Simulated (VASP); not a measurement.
Ba2SeS, 4 atoms in the cell. Symmetry: P4/mmm, No. 123, tetragonal system. The conventional cell has a = 4.624 Å, b = 4.624 Å, c = 6.541 Å, α = 90.00°, β = 90.00°, γ = 90.00°. Within 4.3 Å of S (site symmetry 4/mmm) lie 6 Ba at 3.27 Å. Within 4.3 Å of Ba (site symmetry 4/mmm) lie 4 Se at 3.27 Å and 2 S at 3.27 Å. Within 4.3 Å of Ba (site symmetry 4/mmm) lie 4 S at 3.27 Å and 2 Se at 3.27 Å. Within 4.3 Å of Se (site symmetry 4/mmm) lie 6 Ba at 3.27 Å. 

```yaml
Program: VASP 6.6.1
Task: single point
Functional: PBE
Potentials_or_basis: VASP PAW PBE potentials, release 64 (S, Ba_sv, Se)
Cutoff: 500 eV
k_mesh: 4 × 4 × 4
Occupations: gaussian, width 0.01 eV
Spin: no spin polarisation
Dipole_correction: no
Further_INCAR_settings: ALGO = Normal; EDIFF = 1e-06; NBANDS = 24
```

Potentials or basis: VASP PAW PBE potentials, release 64 (S, Ba_sv, Se).

Command:

```bash
$ cat potpaw_PBE.64/S/POTCAR potpaw_PBE.64/Ba_sv/POTCAR potpaw_PBE.64/Se/POTCAR > POTCAR
$ mpirun -np 1 vasp_std > vasp.out
```

Hardware: 1 thread of Intel Xeon 8481C, on a shared host.

Question: How long does it take, and how much memory?

Answer: Wall time 100 s on 1 thread of Intel Xeon 8481C, on a shared host, peak memory 0.26 GiB. Counts: scf iterations 14, k points 18.
